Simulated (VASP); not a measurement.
Crystal: AlN.

```xyz
2
Lattice="0.0000 2.1849 2.1849 2.1849 0.0000 2.1849 2.1849 2.1849 0.0000" Properties=species:S:1:pos:R:3 pbc="T T T"
Al    0.0000    0.0000    0.0000
N     1.0924    1.0924    1.0924
```

Base run:

| Property | Result |
| --- | --- |
| Program | VASP 6.6.1 |
| Functional | revPBE |
| Potentials or basis | VASP PAW PBE potentials, release 64 (Al, N) |
| Cutoff | 600 eV |
| k mesh | 8 × 8 × 8 |
| Occupations | gaussian, width 0.01 eV |
| Spin | no spin polarisation |

Its results: band gap on the k mesh 3.35 eV (least direct gap 4.21 eV); pressure 6.7 GPa.

The run is repeated on the same cell with these changes: functional from revPBE to r2SCAN; cutoff from 600 eV to 660 eV. What comes out?

Band gap on the k mesh 3.93 eV (least direct gap 4.88 eV); pressure -0.4 GPa.

Caveats: the PAW data sets were made with another functional, which shifts forces and pressure a little; the cell stands under pressure (at least some runs).

A k mesh can miss the band edges.

Wall time of the runs with 2 atoms in the input: revPBE single point, 11 s; r2SCAN single point, 41 s. They ran on one MPI rank of Intel Xeon (Emerald Rapids). Launch command: `mpirun -np 1 vasp_std > vasp.out`. The times give a sense of scale, and aren't a controlled comparison. The hosts were shared, so the times are rough.
